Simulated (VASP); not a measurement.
Input of a VASP 6.6.1 run:

The input INCAR:

```
PREC = Accurate ; ENCUT = 600
EDIFF = 1E-6 ; ISMEAR = 0
SIGMA = 0.1 ; LREAL = F
LASPH = T ; NELM = 120
ALGO = Normal ; ISIF = 2
LWAVE = F ; LCHARG = F
GGA = PE ; NBANDS = 29
GGA_COMPAT = F
```

The input KPOINTS:

```
Automatic mesh
0
Gamma
  3 3 4
```

Contents of POSCAR:

```
P3C
1.0
    6.2212515123      0.0000000000      0.0000000000
   -3.1106257561      5.3877618530      0.0000000000
    0.0000000000      0.0000000000      4.1164564421
P C
6 2
Direct
    0.1714379597      0.3428759193      0.8378154670
    0.1714379597      0.8285620403      0.8378154670
    0.6571240807      0.8285620403      0.8378154670
    0.8285620403      0.1714379597      0.1621845330
    0.3428759193      0.1714379597      0.1621845330
    0.8285620403      0.6571240807      0.1621845330
    0.3333333333      0.6666666667      0.9300412954
    0.6666666667      0.3333333333      0.0699587046
```

Potentials or basis: VASP PAW PBE potentials, release 64 (P, C).

Command:

```sh
$ cat potpaw_PBE.64/P/POTCAR potpaw_PBE.64/C/POTCAR > POTCAR
$ mpirun -np 1 vasp_std > vasp.out
```

(1) Estimate the largest force.

(2) Estimate the band gap on the k mesh.

(3) Estimate the pressure.

Results:

(1) 0.058 eV/Å.

(2) zero (bands 19 and 20 overlap by 1.33 eV).

(3) -0.4 GPa.

Caveat: the k points lie up to 0.39 Å⁻¹ apart, too coarse for converged energies and pressures of a metal.

Run time: the PBE single point behind this (8 atoms in its input) took 43 s of wall time on one MPI rank of Intel Xeon 8481C. The host was shared with other jobs.
